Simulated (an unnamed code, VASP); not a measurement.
## C: VASP beside the unnamed code

File INCAR:

```
PREC = Accurate
ENCUT = 520
EDIFF = 1E-6
ISMEAR = 0
SIGMA = 0.03
LREAL = False
LASPH = True
NELM = 100
ALGO = Normal
ISIF = 2
LWAVE = False
LCHARG = False
GGA = PE
IVDW = 12
NBANDS = 11
```

File KPOINTS:

```
Automatic mesh
0
Gamma
  18 18 18
```

Contents of POSCAR:

```
C
1.0
    0.0000000000      1.9246959452      3.3564840026
    1.2177620541      0.0000000000      3.3564840026
    1.2177620541      1.9246959452      0.0000000000
C
2
Direct
    0.1666966007      0.8333033993      0.1666966007
    0.8333033993      0.1666966007      0.8333033993
```

Input for the unnamed code:

```yaml
crystal:
  lattice:
    - [0.0, 1.9246959452, 3.3564840026]
    - [1.2177620541, 0.0, 3.3564840026]
    - [1.2177620541, 1.9246959452, 0.0]
  atoms:
    - { symbol: C, position: [0.1666966007, 0.8333033993, 0.1666966007] }
    - { symbol: C, position: [0.8333033993, 0.1666966007, 0.8333033993] }
basis:
  ecutwfc: 520.0
kpoints:
  mp_grid: { grid: [18, 18, 18] }
hamiltonian:
  xc: pbe
  pseudopotentials: { kind: paw, paw: { folder: soft_1 } }
  dispersion: d3bj
scf:
  occupations: { method: gaussian, width: 0.03 }
output:
  forces: true
  stress: true
  eigenvalues: true
```

Change from the starting cell: volume 7.867 Å^3 an atom, stretch along b over the lengths across it, relative to the relaxed cell 0.9130.

Alike in both runs: task single point; functional PBE; dispersion D3(BJ); k mesh 18 × 18 × 18; occupations gaussian, width 0.03 eV; no spin polarisation.

|  | VASP | unnamed code |
| --- | --- | --- |
| version | VASP 6.6.1 | unnamed code |
| potentials or method | VASP PAW PBE potentials, release 64 (C) | scalar-relativistic, plane waves, PAW |
| plane-wave cutoff (eV) | 520 | 520 |
| valence electrons in the cell | 8 | 8 |

VASP gave:

* gap on the k mesh at the Fermi level (eV): 0.10
* least direct gap on the mesh (eV): 0.53
* rms of the force components (eV/Å): 1.718

Task: Estimate the unnamed code's values.

Result: gap on the k mesh at the Fermi level (eV): 0.10; least direct gap on the mesh (eV): 0.53; rms of the force components (eV/Å): 1.707.

Atom by atom the forces differ by 0.011 eV/Å (rms over components).

How long it took:

|  | VASP | unnamed code |
| --- | --- | --- |
| wall time | not given | 3.6 s |
| run on | 1 core | 1 thread |
| processor | AMD EPYC 7R13 (Zen 3) | AMD EPYC 9R45 (Zen 5) |
| launch command | `mpirun -np 1 vasp_std > vasp.out` | `dft run input.yaml --threads 1 --pin off --max-ram 2048MiB --backend cpu --events-out ev --progress --plain --runs-dir out` |

Each run was timed once on a shared host, so it is rough. A run may also have computed things that aren't shown. The unnamed code was a development build. These times show the scale of the cost.
